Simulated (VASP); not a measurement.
# Re (C2/c) in VASP: notebook

The runs below take Re through single point, with RPBE.

Program: VASP 6.6.1. These are calculated values, not measurements. Logs are shortened: lines on timing, memory, paths and dates and some standing lists are left out, and cuts for length are marked.

### 1 The cell of the first run

The typed cell holds 2 atoms: a = 2.858 Å, b = 2.858 Å, c = 5.429 Å, α = 105.27°, β = 105.27°, γ = 120.00°.

### 2 Single point, RPBE (16.32 Å³/atom)

The input, INCAR:

```
ALGO = Normal ; EDIFF = 1E-7
ENCUT = 520 ; GGA = RP
ISIF = 2 ; ISMEAR = -1
LASPH = True ; LCHARG = False
LREAL = False ; LWAVE = False
NBANDS = 14 ; NELM = 100
PREC = Accurate ; SIGMA = 0.1
```

The input, KPOINTS:

```
k-points
0
Gamma
  16 16 8
```

The input, POSCAR:

```
Re
1.0
   -1.9215394333      1.5788153131      1.4084577044
    1.5788153131     -1.9215394333      1.4084577044
    3.5586405414      3.5586405414     -2.0361575582
Re
2
Direct
    0.9583635481      0.0416364519      1.0000000000
    0.7916364519      0.2083635481      0.5000000000
```

Potentials or basis: VASP PAW PBE potentials, release 64 (Re).

On the command line:

```bash
cat potpaw_PBE.64/Re/POTCAR > POTCAR
mpirun -np 1 vasp_std > vasp.out
```

OUTCAR:

```text
EDIFF = 1E-7
   ENCUT = 520
   GGA = RP
   ISIF = 2
   ISMEAR = -1
   LASPH = True
   LREAL = False
   NELM = 100
   PREC = Accurate

 ion  position               nearest neighbor table
   1  0.958  0.042  0.000-   2 2.84   2 2.84   2 2.84   2 2.84   2 2.84   2 2.84
   2  0.792  0.208  0.500-   1 2.84   1 2.84   1 2.84   1 2.84   1 2.84   1 2.84

  Warning from LATTYP: Got some problem with cell dimensions!
  Tried to take original basis but could not verify dimensions!
  LATTYP: Found a base centered monoclinic cell.
 ALAT       =     2.8583093019
 B/A-ratio  =     1.7318801545
 C/A-ratio  =     1.6144238446
 COS(beta)  =    -0.0003802527

  Lattice vectors:

 A1 = (  -1.9215394333,   1.5788153131,   1.4084577044)
 A2 = (   1.5788153131,  -1.9215394333,   1.4084577044)
 A3 = (   3.2159164212,   3.2159164212,   0.7807578506)

Analysis of symmetry for initial positions (statically):
=====================================================================
 Subroutine PRICEL returns:
 Original cell was already a primitive cell.

 Routine SETGRP: Setting up the symmetry group for a
 base centered monoclinic supercell.

 Subroutine GETGRP returns: Found  4 space group operations
 (whereof  2 operations were pure point group operations)
 out of a pool of  4 trial point group operations.

The static configuration has the point symmetry C_2 .
 The point group associated with its full space group is C_2h.

Analysis of symmetry for dynamics (positions and initial velocities):
=====================================================================
 Subroutine PRICEL returns:
 Original cell was already a primitive cell.

 Routine SETGRP: Setting up the symmetry group for a
 base centered monoclinic supercell.

 Subroutine GETGRP returns: Found  4 space group operations
 (whereof  2 operations were pure point group operations)
 out of a pool of  4 trial point group operations.

The dynamic configuration has the point symmetry C_2 .
 The point group associated with its full space group is C_2h.

 Subroutine INISYM returns: Found  4 space group operations
 (whereof  2 operations are pure point group operations),
 and found     1 'primitive' translations

----------------------------------------------------------------------------------------

                                     Primitive cell

  volume of cell :      32.6462

  direct lattice vectors                    reciprocal lattice vectors
    -1.921539433  1.578815313  1.408457704    -0.033683449  0.252001880  0.381560266
     1.578815313 -1.921539433  1.408457704     0.252001880 -0.033683449  0.381560266
[... 97 lines left out ...]
   NUPDOWN=      -1.0000    fix difference up-down
   EMIN   =  10.00;   EMAX   =-10.00  energy-range for DOS
   EFERMI =   0.00;   METHOD = LEGACY
   ISMEAR =    -1;   SIGMA  =   0.10  broadening in eV -4-tet -1-fermi 0-gaus
   EFERMI_NEDOS =   21; number of points for ismear=-14 and -15
   IALGO  =     38    algorithm
   IMIX   =      4    mixing-type and parameters
     AMIX     =   0.40;   BMIX     =  1.00
     AMIX_MAG =   1.60;   BMIX_MAG =  1.00
  volume/ion in A,a.u.               =      16.32       110.15
  Fermi-wavevector in a.u.,A,eV,Ry     =   1.234544  2.332949 20.736617  1.524098
  Thomas-Fermi vector in A             =   2.369230
   LORBIT       =      0    0 simple, 1 ext, 2 COOP (PROOUT), +10 PAW based schemes
   GGA     = RP    functional components
   LHFCALC =     F    Hartree Fock is set to
   AEXX    =    0.0000 exact exchange contribution
   IVDW    =     0    specifies the selected vdW correction
   LEPSILON=     F    determine dielectric tensor
   LRPA    =     F    only Hartree local field effects (RPA)
 non-spin polarized calculation
  energy-cutoff  :      520.00
  volume of cell :       32.65
 maximum number of plane-waves:       894
 NGX is ok and might be reduce to    24

 number of electron      14.0000000 magnetization

 Free energy of the ion-electron system (eV)
  ---------------------------------------------------
  ext. energy  EPLUGINS =         0.00000000
  ---------------------------------------------------
  free energy    TOTEN  =       -23.47012443 eV

  energy without entropy =      -23.40814057  energy(sigma->0) =      -23.43913250

 E-fermi :   6.7375     XC(G=0): -13.1324

 val. band max:        6.7246495697   @ k =   0.3750   0.0000  -0.0000
 cond. band min:       6.7379189930   @ k =  -0.2500   0.1250   0.0000
 fundamental gap:      0.0132694233
 Fermi energy:         6.7375134427

 k-point     1 :       0.0000    0.0000    0.0000
  band No.  band energies     occupation
      1      -2.4081      2.00000
      2       0.8468      2.00000
      3       5.4020      2.00000
      4       5.4075      2.00000
      5       5.4090      2.00000
      6       6.1122      1.99616
      7       6.1146      1.99607
      8       6.9117      0.29807
      9       6.9126      0.29578
     10       7.1803      0.02361
     11       9.6374      0.00000
     12       9.6403      0.00000
     13      15.4408      0.00000
     14      20.6808      0.00000
[... 377 lines left out ...]
      1      -2.2658      2.00000
      2       0.9802      2.00000
      3       5.0481      2.00000
      4       5.5342      1.99999
      5       5.7179      1.99993
      6       6.0185      1.99849
      7       6.2314      1.98741
      8       6.5691      1.68696
      9       6.8087      0.65851
     10       6.9181      0.28239
     11       9.7041      0.00000
     12      10.2651      0.00000
     13      15.4237      0.00000
     14      20.9793      0.00000

 [... further k-points ...]

------------------------ aborting loop because EDIFF is reached ----------------------------------------

  FORCE on cell =-STRESS in cart. coord.  units (eV):
  Direction    XX          YY          ZZ          XY          YZ          ZX
  --------------------------------------------------------------------------------------
  -------------------------------------------------------------------------------------
  Total       -4.8286974     -4.8286974     -4.7927650     -0.0608768     -0.0052266     -0.0052266
  in kB     -236.9777267   -236.9777267   -235.2142745     -2.9876483     -0.2565071     -0.2565070
  external PRESSURE =    -236.3899093 kB  Pullay stress =       0.0000000 kB

 VOLUME and BASIS-vectors are now :
 -----------------------------------------------------------------------------
  energy-cutoff  :      520.00
  volume of cell :       32.65
      direct lattice vectors                 reciprocal lattice vectors
    -1.921539433  1.578815313  1.408457704    -0.033683449  0.252001880  0.381560266
     1.578815313 -1.921539433  1.408457704     0.252001880 -0.033683449  0.381560266
     3.558640541  3.558640541 -2.036157558     0.151015954  0.151015954  0.036747152

 POSITION                                       TOTAL-FORCE (eV/Angst)
 -----------------------------------------------------------------------------------
     -1.77580      1.43307      1.40846        -0.001406      0.001406      0.000000
      0.58713      2.62879      0.39038         0.001406     -0.001406     -0.000000
 -----------------------------------------------------------------------------------
    total drift:                               -0.000000      0.000000     -0.000000

  FREE ENERGIE OF THE ION-ELECTRON SYSTEM (eV)
  ---------------------------------------------------
  free  energy   TOTEN  =       -23.4701244314 eV

  energy  without entropy=      -23.4081405661  energy(sigma->0) =      -23.43913250
```

Run time: 3.9 min. Hardware: 1 thread of Intel Xeon Platinum 8488C (Sapphire Rapids), shared host; peak memory 0.34 GiB.

Results:

```yaml
Free_energy: -23.4701 eV
Pressure: -23.6 GPa
Band_gap_on_the_k_mesh: zero (bands 7 and 8 overlap by 2.80 eV)
```

Caveat: the cell stands under tension; the PAW data sets were made with another functional, which shifts forces and pressure a little; spin-orbit coupling is left out, which moves the levels of the heavy elements.

### 3 Single point, RPBE (16.93 Å³/atom)

This run uses another cell than the first one, of 16.93 Å³/atom.

The input, INCAR:

```
SYSTEM = Re
  PREC = Accurate
  ENCUT = 520
  EDIFF = 1E-7
  ISMEAR = -1
  SIGMA = 0.1
  LREAL = .FALSE.
  LASPH = .TRUE.
  NELM = 60
  ALGO = Normal
  ISIF = 2
  LWAVE = .FALSE.
  LCHARG = .TRUE.
  GGA = RP
  LELF = .TRUE.
  LVHAR = .TRUE.
  NBANDS = 14
```

The input, KPOINTS:

```
regular mesh
0
G
  16 16 8
  0 0 0
```

The input, POSCAR:

```
Re
1.0
   -1.9449751507      1.5980710562      1.4256357108
    1.5980710562     -1.9449751507      1.4256357108
    3.6020428743      3.6020428743     -2.0609911954
Re
2
Direct
    0.9583635481      0.0416364519      1.0000000000
    0.7916364519      0.2083635481      0.5000000000
```

Potentials or basis: VASP PAW PBE potentials, release 64 (Re).

On the command line:

```bash
cat potpaw_PBE.64/Re/POTCAR > POTCAR
mpirun -np 1 vasp_std > vasp.out
```

Wall time 4.5 min (1 thread of Intel Xeon Platinum 8488C (Sapphire Rapids), shared host); peak memory 0.36 GiB.

The run converged. Its results:

```yaml
Free_energy: -23.2611 eV
Pressure: -31.7 GPa
Band_gap_on_the_k_mesh: zero (bands 7 and 8 overlap by 2.66 eV)
```

Stress tensor (GPa, compression positive):
```
-31.81  -0.36  -0.05
 -0.36 -31.81  -0.05
 -0.05  -0.05 -31.55
```

Levels at points of the mesh, in eV from the Fermi level:
| k point | band 5 | band 6 | band 7 | band 8 | band 9 | band 10 |
| --- | --- | --- | --- | --- | --- | --- |
| (0.00, 0.00, 0.00) | -1.25 | -0.59 | -0.59 | 0.17 | 0.17 | 0.41 |
| (0.50, 0.00, 0.00) | 0.35 | 0.35 | 0.70 | 0.70 | 3.42 | 3.42 |
| (0.50, 0.50, 0.00) | -1.55 | -1.16 | -0.52 | 3.17 | 3.49 | 3.59 |
| (0.00, 0.00, 0.50) | -1.37 | -1.37 | -1.37 | -1.37 | 2.05 | 2.05 |
| (0.50, 0.00, 0.50) | -1.55 | -1.16 | -0.52 | 3.17 | 3.49 | 3.59 |
| (0.50, 0.50, 0.50) | 0.35 | 0.35 | 0.70 | 0.70 | 3.42 | 3.42 |

Caveat: the cell stands under tension; the PAW data sets were made with another functional, which shifts forces and pressure a little; spin-orbit coupling is left out, which moves the levels of the heavy elements.

### 4 Single point, RPBE

This run uses another cell than the first one, of 15.11 Å³/atom.

The input, INCAR:

```
PREC = Accurate
ENCUT = 520
EDIFF = 1E-6
ISMEAR = -1
SIGMA = 0.1
LREAL = False
LASPH = True
NELM = 100
ALGO = Normal
ISIF = 2
LWAVE = False
LCHARG = False
GGA = RP
ISYM = 0
NBANDS = 14
```

The input, KPOINTS:

```
regular mesh
0
Gamma
  13 13 9
```

The input, POSCAR:

```
Re
1.0
   -1.8728717959      1.5388279936      1.3727851037
    1.5388279936     -1.8728717959      1.3727851037
    3.4685093557      3.4685093557     -1.9845869393
Re
2
Direct
    0.9583635481      0.0416364519      1.0000000000
    0.7916364519      0.2083635481      0.5000000000
```

On the command line:

```bash
cat potpaw_PBE.64/Re/POTCAR > POTCAR
mpirun -np 1 vasp_std > vasp.out
```

Run time: 4.3 min. Hardware: 1 thread of Intel Xeon Platinum 8488C (Sapphire Rapids), shared host; peak memory 0.4 GiB.

It converged, with:

- Free energy: -23.6641 eV
- Pressure: -0.7 GPa
- Band gap on the k mesh: zero (bands 7 and 8 overlap by 2.91 eV)

Stress tensor (GPa, compression positive):
```
-0.74 -0.11 -0.02
-0.11 -0.74 -0.02
-0.02 -0.02 -0.64
```

Levels at points of the mesh, in eV from the Fermi level:
```tsv
k point	band 4	band 5	band 6	band 7	band 8	band 9	band 10	band 11
(0.00, 0.00, 0.00)	-1.51	-1.51	-0.71	-0.71	0.18	0.19	0.55	3.24
```

Caveat: the PAW data sets were made with another functional, which shifts forces and pressure a little; spin-orbit coupling is left out, which moves the levels of the heavy elements.

### 5 The runs side by side

| cell | k mesh | gap on the mesh (eV) | pressure (GPa) |
| --- | --- | --- | --- |
| a = 2.858, b = 2.858, c = 5.429 Å, angles 105.3, 105.3, 120.0°, 2 atoms | 16 × 16 × 8 | none | -23.6 |
| a = 2.893, b = 2.893, c = 5.495 Å, angles 105.3, 105.3, 120.0°, 2 atoms | 16 × 16 × 8 | none | -31.7 |
| a = 2.786, b = 2.786, c = 5.291 Å, angles 105.3, 105.3, 120.0°, 2 atoms | 13 × 13 × 9 | none | -0.7 |

Alike in all rows: task single point; level RPBE; potentials or basis VASP PAW PBE potentials, release 64 (Re); no spin polarisation; cutoff (eV) 520; smearing fermi-dirac 0.1 eV.

Caveats: the PAW data sets were made with another functional, which shifts forces and pressure a little; spin-orbit coupling is left out, which moves the levels of the heavy elements; the cell stands under tension (at least some runs).

Total energies depend on the potentials used, so only differences within one code and one set of settings carry meaning.
